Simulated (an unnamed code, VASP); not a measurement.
**KMgF3 in VASP and in the unnamed code**

```
K Mg F
1.0
     4.05419    0.00000    0.00000
     0.00000    4.05419    0.00000
     0.00000    0.00000    4.05419
K Mg F
1 1 3
Direct
  0.50000 0.50000 0.50000
  0.00000 0.00000 0.00000
  0.50000 0.00000 0.00000
  0.00000 0.50000 0.00000
  0.00000 0.00000 0.50000
```

Alike in both runs: task relaxation of cell and atoms; functional r2SCAN; k mesh 6 × 6 × 6; occupations gaussian, width 0.02 eV; no spin polarisation.

|  | VASP | unnamed code |
| --- | --- | --- |
| version | VASP 6.6.1 | unnamed code |
| potentials or method | VASP PAW PBE potentials, release 64 (K_sv, Mg, F) | scalar-relativistic, plane waves, PAW |
| plane-wave cutoff (eV) | 600 | 500 |
| valence electrons in the cell | 32 | 40 |

VASP gave:

| Quantity | Value |
| --- | --- |
| gap on the k mesh at the Fermi level, each at its own relaxed structure (eV) | 8.36 |
| relaxed volume (Å³/atom) | 12.49 |
| relaxed length of the cell vector where the two differ most in proportion (Å) | 3.968 |

Question: What did the unnamed code give for the same quantities?

Answer: gap on the k mesh at the Fermi level, each at its own relaxed structure (eV): 8.30; relaxed volume (Å³/atom): 12.61; relaxed length of the cell vector where the two differ most in proportion (Å): 3.980.

VASP's potentials were made for PBE, not for r2SCAN. VASP's potentials hold 32 valence electrons a cell and the unnamed code's 40, so a difference there can come from the potentials and not from the codes.

Run times:

|  | VASP | unnamed code |
| --- | --- | --- |
| wall time | not given | 33 s |
| run on | 1 core | 2 threads |
| processor | Intel Xeon Platinum 8375C (Ice Lake) | AMD EPYC (Zen 3) |
| launch command | `mpirun -np 1 vasp_std > vasp.out` | `dft run input.yaml --threads 2 --pin off --max-ram 5120MiB --backend cpu --events-out ev --progress --plain --runs-dir out` |

Each time is that of a single run on a shared host, so it is rough. The unnamed code's time covers its whole relaxation, of 5 steps. The unnamed code was a development build.
